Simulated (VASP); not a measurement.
**TiH: single point with PBEsol**

The system is TiH.

```xyz
4
Lattice="2.9475 0.0000 0.0000 0.0000 2.9475 0.0000 0.0000 0.0000 4.5681" Properties=species:S:1:pos:R:3 pbc="T T T"
Ti    1.5646    0.0536    2.2040
Ti    2.9363    1.5124    0.0726
H     0.0263    2.8791    1.1479
H     0.0172    2.9384    3.3510
```

- Program: VASP 6.6.1
- Task: single point
- Functional: PBEsol
- Potentials or basis: VASP PAW PBE potentials, release 64 (Ti_sv, H)
- Cutoff: 500 eV
- k mesh: 5 × 5 × 4
- Occupations: methfessel-paxton, width 0.1 eV
- Spin: no spin polarisation
- Dipole correction: no
- Further INCAR settings: ALGO = Normal; EDIFF = 1e-06; NBANDS = 21

* Pressure: -1.9 GPa
* Largest force: 1.412 eV/Å
* Band gap on the k mesh: zero (bands 13 and 14 overlap by 0.42 eV)

Forces in eV/Å, atoms in the order of the input:
```
Ti  -0.953 -0.148  0.648
Ti   0.223 -0.785 -1.152
H    0.407  0.767  0.012
H    0.323  0.166  0.492
```

Stress tensor (GPa, compression positive):
```
-0.79 -0.11 -0.14
-0.11 -3.63  2.51
-0.14  2.51 -1.25
```

Levels at points of the mesh, in eV from the Fermi level:
```
           k point  band 10  band 11  band 12  band 13  band 14  band 15  band 16  band 17
(0.00, 0.00, 0.00)    -3.87    -2.72    -2.32     0.04     0.58     0.60     1.65     2.36
(0.00, 0.00, 0.50)    -7.01    -1.58    -1.11    -0.38     0.53     1.24     1.34     1.93
```

Run time: 55 s on 1 thread of Intel Xeon 8259CL, on a shared host, peak memory 0.17 GiB.

Caveat: the k points lie up to 0.43 Å⁻¹ apart; the PAW data sets were made with another functional, which shifts forces and pressure a little.
